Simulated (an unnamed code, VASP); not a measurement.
**One calculation of I, two programs**

File INCAR:

```
SYSTEM = I
PREC = Accurate
ENCUT = 520
EDIFF = 1E-6
ISMEAR = 1
SIGMA = 0.1
LREAL = .False.
LASPH = .True.
NELM = 80
ALGO = Normal
ISIF = 2
LWAVE = .False.
LCHARG = .False.
GGA = PE
NBANDS = 22
```

The input KPOINTS:

```
Automatic mesh
0
Gamma
  8 8 4
  0 0 0
```

POSCAR

```
I
1.0
    4.4691335775     -2.3015586197      0.0000000000
    4.4691335775      2.3015586197      0.0000000000
    0.0000000000      0.0000000000      9.8759877929
I
4
Direct
    0.8427352896      0.1572647104      0.1220149726
    0.6572647104      0.3427352896      0.6220149726
    0.1572647104      0.8427352896      0.8779850274
    0.3427352896      0.6572647104      0.3779850274
```

Input for the unnamed code:

```yaml
crystal:
  lattice:
    - [4.4691335775, -2.3015586197, 0.0]
    - [4.4691335775, 2.3015586197, 0.0]
    - [0.0, 0.0, 9.8759877929]
  atoms:
    - { symbol: I, position: [0.8427352896, 0.1572647104, 0.1220149726] }
    - { symbol: I, position: [0.6572647104, 0.3427352896, 0.6220149726] }
    - { symbol: I, position: [0.1572647104, 0.8427352896, 0.8779850274] }
    - { symbol: I, position: [0.3427352896, 0.6572647104, 0.3779850274] }
hamiltonian:
  xc: pbe
  pseudopotentials:
    kind: paw
    paw:
      I: "pseudopotentials/I.paw"
basis:
  ecutwfc: 420
  fft_grid_basis: typed
kpoints:
  mp_grid: { grid: [8, 8, 4], shift: [0, 0, 0] }
magnetization:
  spin_polarized: false
scf:
  occupations: { method: cold, width: 0.1 }
  lower_state_search: "off"
output:
  stress: true
```

Alike in both runs: task single point; functional PBE; k mesh 8 × 8 × 4; no spin polarisation.

|  | VASP | unnamed code |
| --- | --- | --- |
| version | VASP 6.6.1 | unnamed code |
| potentials or method | VASP PAW PBE potentials, release 64 (I) | plane waves (420 eV) with PAW, scalar-relativistic |
| plane-wave cutoff (eV) | 520 | 420 |
| occupations | methfessel-paxton of order 1, width 0.1 eV | cold, width 0.1 eV |
| valence electrons in the cell | 28 | 68 |

VASP gave:

```
pressure (GPa)                                                : -0.1
traceless stress, the component that is largest in VASP (GPa) : -0.09
```

**Question.** Estimate the unnamed code's values.

**Answer.** Pressure (GPa): 0.0; traceless stress, the component that is largest in VASP (GPa): -0.06.

VASP's potentials hold 28 valence electrons a cell and the unnamed code's 68, so a difference there can come from the potentials and not from the codes.

Spin-orbit coupling is off throughout.

How long it took:

|  | unnamed code | VASP |
| --- | --- | --- |
| wall time | 39 s | not given |
| run on | 1 thread | 1 core |
| processor | Intel Xeon Platinum 8259CL (Skylake/Cascade Lake) | AMD EPYC 9R45 (Zen 5) |
| launch command | `dft run input.yaml --threads 1 --pin off --max-ram 3584MiB --backend cpu --events-out ev --progress --plain --runs-dir out` | `mpirun -np 1 vasp_std > vasp.out` |

Each time is that of a single run on a host shared with other jobs, which can slow it. A time includes anything else that the run computed. The unnamed code was a development build. These times show the scale of the cost.
